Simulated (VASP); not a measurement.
# CsMo4Pb (F-43m) in VASP: single point with PBE

Aim: the single point of CsMo4Pb with PBE.

Everything below comes from runs of VASP 6.6.1. Logs are shortened: lines on timing, memory, paths and dates and some standing lists are left out, and cuts for length are marked.

### Step 1. The cell of the first run

The structure is cubic, space group F-43m (No. 216). The conventional cell has a = 7.919 Å, b = 7.919 Å, c = 7.919 Å, α = 90.00°, β = 90.00°, γ = 90.00°. Cs (site symmetry -43m) has 12 Mo at 3.27 Å and 4 Pb at 3.43 Å within 4.3 Å. Within 3.6 Å of Mo (site symmetry 3m) lie 6 Mo at 2.71 to 2.89 Å and 3 Cs at 3.27 Å and 3 Pb at 3.29 Å. Within 4.3 Å of Pb (site symmetry -43m) lie 12 Mo at 3.29 Å and 4 Cs at 3.43 Å.

### Step 2. Single point, PBE

INCAR

```
PREC = Accurate
ENCUT = 500
EDIFF = 1E-6
ISMEAR = 0
SIGMA = 0.1
LREAL = F
LASPH = T
NELM = 120
ALGO = Normal
ISIF = 2
LWAVE = F
LCHARG = F
GGA = PE
NBANDS = 48
GGA_COMPAT = F
```

KPOINTS

```
regular mesh
0
Gamma
  8 8 8
```

POSCAR

```
CsMo4Pb
1.0
    0.0000000000      3.9592602066      3.9592602066
    3.9592602066      0.0000000000      3.9592602066
    3.9592602066      3.9592602066      0.0000000000
Cs Mo Pb
1 4 1
Direct
    0.0000000000      0.0000000000      0.0000000000
    0.3710836448      0.8867490656      0.3710836448
    0.3710836448      0.3710836448      0.8867490656
    0.3710836448      0.3710836448      0.3710836448
    0.8867490656      0.3710836448      0.3710836448
    0.7500000000      0.7500000000      0.7500000000
```

Potentials or basis: VASP PAW PBE potentials, release 64 (Cs_sv, Mo_sv, Pb_d).

The run is started by

```bash
cat potpaw_PBE.64/Cs_sv/POTCAR potpaw_PBE.64/Mo_sv/POTCAR potpaw_PBE.64/Pb_d/POTCAR > POTCAR
mpirun -np 1 vasp_std > vasp.out
```

OUTCAR:

```text
PREC = Accurate
   ENCUT = 500
   EDIFF = 1E-6
   ISMEAR = 0
   LREAL = F
   LASPH = T
   NELM = 120
   ISIF = 2
   GGA = PE

 ion  position               nearest neighbor table
   1  0.000  0.000  0.000-   2 3.27   5 3.27   5 3.27   2 3.27   3 3.27   3 3.27   4 3.27   4 3.27
                             4 3.27   3 3.27   5 3.27   2 3.27   6 3.43   6 3.43   6 3.43   6 3.43
   2  0.371  0.887  0.371-   3 2.71   4 2.71   5 2.71   5 2.89   3 2.89   4 2.89   1 3.27   1 3.27
                             1 3.27   6 3.29   6 3.29   6 3.29
   3  0.371  0.371  0.887-   2 2.71   4 2.71   5 2.71   2 2.89   5 2.89   4 2.89   1 3.27   1 3.27
                             1 3.27   6 3.29   6 3.29   6 3.29
   4  0.371  0.371  0.371-   2 2.71   3 2.71   5 2.71   5 2.89   2 2.89   3 2.89   1 3.27   1 3.27
                             1 3.27   6 3.29   6 3.29   6 3.29
   5  0.887  0.371  0.371-   2 2.71   3 2.71   4 2.71   2 2.89   3 2.89   4 2.89   1 3.27   1 3.27
                             1 3.27   6 3.29   6 3.29   6 3.29
   6  0.750  0.750  0.750-   2 3.29   3 3.29   5 3.29   4 3.29   4 3.29   4 3.29   2 3.29   2 3.29
                             5 3.29   3 3.29   3 3.29   5 3.29   1 3.43   1 3.43   1 3.43   1 3.43

  LATTYP: Found a face centered cubic cell.
 ALAT       =     7.9185204132

  Lattice vectors:

 A1 = (   0.0000000000,   3.9592602066,   3.9592602066)
 A2 = (   3.9592602066,   0.0000000000,   3.9592602066)
 A3 = (   3.9592602066,   3.9592602066,   0.0000000000)

Analysis of symmetry for initial positions (statically):
=====================================================================
 Subroutine PRICEL returns:
 Original cell was already a primitive cell.

 Routine SETGRP: Setting up the symmetry group for a
 face centered cubic supercell.

 Subroutine GETGRP returns: Found 24 space group operations
 (whereof 24 operations were pure point group operations)
 out of a pool of 48 trial point group operations.

The static configuration has the point symmetry T_d .

Analysis of symmetry for dynamics (positions and initial velocities):
=====================================================================
 Subroutine PRICEL returns:
 Original cell was already a primitive cell.

 Routine SETGRP: Setting up the symmetry group for a
 face centered cubic supercell.

 Subroutine GETGRP returns: Found 24 space group operations
 (whereof 24 operations were pure point group operations)
 out of a pool of 48 trial point group operations.

The dynamic configuration has the point symmetry T_d .

 Subroutine INISYM returns: Found 24 space group operations
 (whereof 24 operations are pure point group operations),
 and found     1 'primitive' translations

----------------------------------------------------------------------------------------

                                     Primitive cell

  volume of cell :     124.1287

  direct lattice vectors                    reciprocal lattice vectors
     0.000000000  3.959260207  3.959260207    -0.126286219  0.126286219  0.126286219
     3.959260207  0.000000000  3.959260207     0.126286219 -0.126286219  0.126286219
     3.959260207  3.959260207  0.000000000     0.126286219  0.126286219 -0.126286219

  length of vectors
     5.599239481  5.599239481  5.599239481     0.218734147  0.218734147  0.218734147

  position of ions in fractional coordinates (direct lattice)
     0.000000000  0.000000000  0.000000000
     0.371083645  0.886749066  0.371083645
     0.371083645  0.371083645  0.886749066
     0.371083645  0.371083645  0.371083645
     0.886749066  0.371083645  0.371083645
     0.750000000  0.750000000  0.750000000

  ion indices of the primitive-cell ions
   primitive index   ion index
                 1           1
                 2           2
                 3           3
                 4           4
                 5           5
                 6           6

----------------------------------------------------------------------------------------

 KPOINTS: regular mesh

Automatic generation of k-mesh.
 Grid dimensions read from file:
 generate k-points for:    8    8    8

 Generating k-lattice:

  Cartesian coordinates                     Fractional coordinates (reciprocal lattice)
    -0.015785777  0.015785777  0.015785777     0.125000000  0.000000000  0.000000000
     0.015785777 -0.015785777  0.015785777     0.000000000  0.125000000  0.000000000
     0.015785777  0.015785777 -0.015785777     0.000000000  0.000000000  0.125000000

  Length of vectors
     0.027341768  0.027341768  0.027341768

  Shift w.r.t. Gamma in fractional coordinates (k-lattice)
     0.000000000  0.000000000  0.000000000

 Subroutine IBZKPT returns following result:
 ===========================================

 Found     29 irreducible k-points:

 Following reciprocal coordinates:
            Coordinates               Weight
  0.000000  0.000000  0.000000      1.000000
  0.125000  0.000000  0.000000      8.000000
  0.250000  0.000000  0.000000      8.000000
  0.375000  0.000000  0.000000      8.000000
  0.500000  0.000000  0.000000      4.000000
  0.125000  0.125000  0.000000      6.000000
[... 16 lines left out ...]
  0.500000  0.250000  0.125000     48.000000
 -0.375000  0.250000  0.125000     24.000000
 [... further k-points ...]
   k-points           NKPTS =     29   k-points in BZ     NKDIM =     29   number of bands    NBANDS=     48
   number of dos      NEDOS =    301   number of ions     NIONS =      6
   total plane-waves  NPLWV =  74088
   dimension x,y,z NGX =    42 NGY =   42 NGZ =   42
   dimension x,y,z NGXF=    84 NGYF=   84 NGZF=   84
   ions per type =               1   4   1
   NGX,Y,Z   is equivalent  to a cutoff of  12.47, 12.47, 12.47 a.u.
   NGXF,Y,Z  is equivalent  to a cutoff of  24.94, 24.94, 24.94 a.u.
 SYSTEM =  unknown system
   PREC   = accura    normal or accurate (medium, high low for compatibility)
   ISTART =      0    job   : 0-new  1-cont  2-samecut
   ICHARG =      2    charge: 1-file 2-atom 10-const
   ISPIN  =      1    spin polarized calculation?
   LNONCOLLINEAR =      F non collinear calculations
   LSORBIT =      F    spin-orbit coupling
   LASPH  =      T    aspherical Exc in radial PAW
   ENCUT  =  500.0 eV  36.75 Ry    6.06 a.u.  10.21 10.21 10.21*2*pi/ulx,y,z
   NELM   =    120;   NELMIN=  2; NELMDL= -5     # of ELM steps
   EDIFF  = 0.1E-05   stopping-criterion for ELM
   LREAL  =      F    real-space projection
   EDIFFG = 0.1E-04   stopping-criterion for IOM
   NSW    =      0    number of steps for IOM
   IBRION =     -1    ionic relax: 0-MD 1-quasi-New 2-CG
   NFREE  =      0    steps in history (QN), initial steepest desc. (CG)
   ISIF   =      2    stress and relaxation
   ISYM   =      2    0-nonsym 1-usesym 2-fastsym
   POTIM  = 0.5000    time-step for ionic-motion
   TEBEG  =    0.0;   TEEND  =   0.0 temperature during run
   PSTRESS=    0.0 pullay stress
   NELECT =      79.0000    total number of electrons
   NUPDOWN=      -1.0000    fix difference up-down
   EMIN   =  10.00;   EMAX   =-10.00  energy-range for DOS
   EFERMI =   0.00;   METHOD = LEGACY
   ISMEAR =     0;   SIGMA  =   0.10  broadening in eV -4-tet -1-fermi 0-gaus
   EFERMI_NEDOS =   21; number of points for ismear=-14 and -15
   IALGO  =     38    algorithm
   IMIX   =      4    mixing-type and parameters
     AMIX     =   0.40;   BMIX     =  1.00
     AMIX_MAG =   1.60;   BMIX_MAG =  1.00
  volume/ion in A,a.u.               =      20.69       139.61
  Fermi-wavevector in a.u.,A,eV,Ry     =   1.408185  2.661084 26.980162  1.982986
  Thomas-Fermi vector in A             =   2.530369
   LORBIT       =      0    0 simple, 1 ext, 2 COOP (PROOUT), +10 PAW based schemes
   GGA     = PE    functional components
   LHFCALC =     F    Hartree Fock is set to
   AEXX    =    0.0000 exact exchange contribution
   IVDW    =     0    specifies the selected vdW correction
   LEPSILON=     F    determine dielectric tensor
   LRPA    =     F    only Hartree local field effects (RPA)
 non-spin polarized calculation
 Gauss-broadening in eV      SIGMA  =   0.10
  energy-cutoff  :      500.00
  volume of cell :      124.13
 maximum number of plane-waves:      3180
 NGX is ok and might be reduce to    42

 number of electron      79.0000005 magnetization

 Free energy of the ion-electron system (eV)
  ---------------------------------------------------
  ext. energy  EPLUGINS =         0.00000000
  ---------------------------------------------------
  free energy    TOTEN  =       -40.17447706 eV

  energy without entropy =      -40.13398482  energy(sigma->0) =      -40.15423094

 E-fermi :   9.2241     XC(G=0): -11.8946

 val. band max:        9.2146208785   @ k =   0.2500   0.2500   0.0000
 cond. band min:       9.2280176800   @ k =  -0.3750   0.2500   0.1250
 fundamental gap:      0.0133968015
 Fermi energy:         9.2240706065

 k-point     1 :       0.0000    0.0000    0.0000
  band No.  band energies     occupation
      1     -51.7345      2.00000
      2     -51.5548      2.00000
      3     -51.5548      2.00000
      4     -51.5548      2.00000
      5     -26.4953      2.00000
      6     -26.0395      2.00000
[... 40 lines left out ...]
     47      10.7730      0.00000
     48      11.4440      0.00000

 k-point     2 :       0.1250    0.0000    0.0000
  band No.  band energies     occupation
      1     -51.7301      2.00000
      2     -51.5593      2.00000
      3     -51.5548      2.00000
      4     -51.5548      2.00000
      5     -26.4689      2.00000
      6     -26.0317      2.00000
[... 40 lines left out ...]
     47      10.7847      0.00000
     48      11.9571      0.00000

 k-point     3 :       0.2500    0.0000    0.0000
  band No.  band energies     occupation
      1     -51.7185      2.00000
      2     -51.5713      2.00000
      3     -51.5548      2.00000
      4     -51.5548      2.00000
      5     -26.4027      2.00000
      6     -26.0026      2.00000
[... 1060 lines left out ...]
     47      10.9225      0.00000
     48      11.5116      0.00000

 k-point    24 :      -0.3750    0.2500    0.1250
  band No.  band energies     occupation
      1     -51.6888      2.00000
      2     -51.6017      2.00000
      3     -51.5549      2.00000
      4     -51.5549      2.00000
      5     -26.2411      2.00000
      6     -25.9733      2.00000
[... 40 lines left out ...]
     47      10.8373      0.00000
     48      11.3819      0.00000

 [... further k-points ...]

------------------------ aborting loop because EDIFF is reached ----------------------------------------

  FORCE on cell =-STRESS in cart. coord.  units (eV):
  Direction    XX          YY          ZZ          XY          YZ          ZX
  --------------------------------------------------------------------------------------
  -------------------------------------------------------------------------------------
  Total        0.3846946      0.3846946      0.3846946      0.0000000      0.0000000      0.0000000
  in kB        4.9654032      4.9654032      4.9654032      0.0000000      0.0000000      0.0000000
  external PRESSURE =       4.9654032 kB  Pullay stress =       0.0000000 kB

 VOLUME and BASIS-vectors are now :
 -----------------------------------------------------------------------------
  energy-cutoff  :      500.00
  volume of cell :      124.13
      direct lattice vectors                 reciprocal lattice vectors
     0.000000000  3.959260207  3.959260207    -0.126286219  0.126286219  0.126286219
     3.959260207  0.000000000  3.959260207     0.126286219 -0.126286219  0.126286219
     3.959260207  3.959260207  0.000000000     0.126286219  0.126286219 -0.126286219

 POSITION                                       TOTAL-FORCE (eV/Angst)
 -----------------------------------------------------------------------------------
      0.00000      0.00000      0.00000         0.000000      0.000000      0.000000
      4.98009      2.93843      4.98009        -0.009822      0.009822     -0.009822
      4.98009      4.98009      2.93843        -0.009822     -0.009822      0.009822
      2.93843      2.93843      2.93843         0.009822      0.009822      0.009822
      2.93843      4.98009      4.98009         0.009822     -0.009822     -0.009822
      5.93889      5.93889      5.93889         0.000000      0.000000      0.000000
 -----------------------------------------------------------------------------------
    total drift:                               -0.000000     -0.000000     -0.000001

  FREE ENERGIE OF THE ION-ELECTRON SYSTEM (eV)
  ---------------------------------------------------
  free  energy   TOTEN  =       -40.1744770630 eV

  energy  without entropy=      -40.1339848218  energy(sigma->0) =      -40.15423094
```

Wall time 3.3 min (1 thread of Intel Xeon Platinum 8259CL at 2.50GHz (Skylake/Cascade Lake), shared host); peak memory 0.33 GiB.

Results:

```yaml
Free_energy: -40.1745 eV
Pressure: 0.5 GPa
Largest_force: 0.017 eV/Å
Band_gap_on_the_k_mesh: zero (an odd number of electrons rules out a gap without spin polarisation)
```

Forces on the atoms (eV/Å):
```
Cs   0.000  0.000  0.000
Mo  -0.010  0.010 -0.010
Mo  -0.010 -0.010  0.010
Mo   0.010  0.010  0.010
Mo   0.010 -0.010 -0.010
Pb   0.000  0.000  0.000
```

Caveat: spin-orbit coupling is left out, which moves the levels of the heavy elements.
